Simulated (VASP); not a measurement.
TaN, 2 atoms in the cell. The typed cell holds 2 atoms: a = 2.938 Å, b = 2.938 Å, c = 2.883 Å, α = 90.00°, β = 90.00°, γ = 120.00°.  This cell differs from its parent crystal: all N atoms moved +0.087 Å, as atom 2 along Cartesian [1 1 1].

| Property | Result |
| --- | --- |
| Program | VASP 6.6.1 |
| Task | single point |
| Functional | r2SCAN |
| Potentials or basis | VASP PAW PBE potentials, release 64 (Ta_pv, N) |
| Cutoff | 520 eV |
| k mesh | 18 × 18 × 16 |
| Occupations | gaussian, width 0.15 eV |
| Spin | no spin polarisation |
| Dipole correction | no |
| Further INCAR settings | ALGO = Normal; EDIFF = 1e-06; NBANDS = 15 |

Potentials or basis: VASP PAW PBE potentials, release 64 (Ta_pv, N).

Launch:

```sh
$ cat potpaw_PBE.64/Ta_pv/POTCAR potpaw_PBE.64/N/POTCAR > POTCAR
$ cp INCAR.step1 INCAR
$ mpirun -np 1 vasp_std > vasp.out
$ cp INCAR.step2 INCAR
$ mpirun -np 1 vasp_std > vasp.out
```

Hardware: 1 thread of Oxide Virtual Turin-like Processor (shared host).

Task: Estimate the wall time of this run.

Result: Wall time 48 min on 1 thread of Oxide Virtual Turin-like Processor (shared host), peak memory 0.85 GiB. Counts: k points 2596.
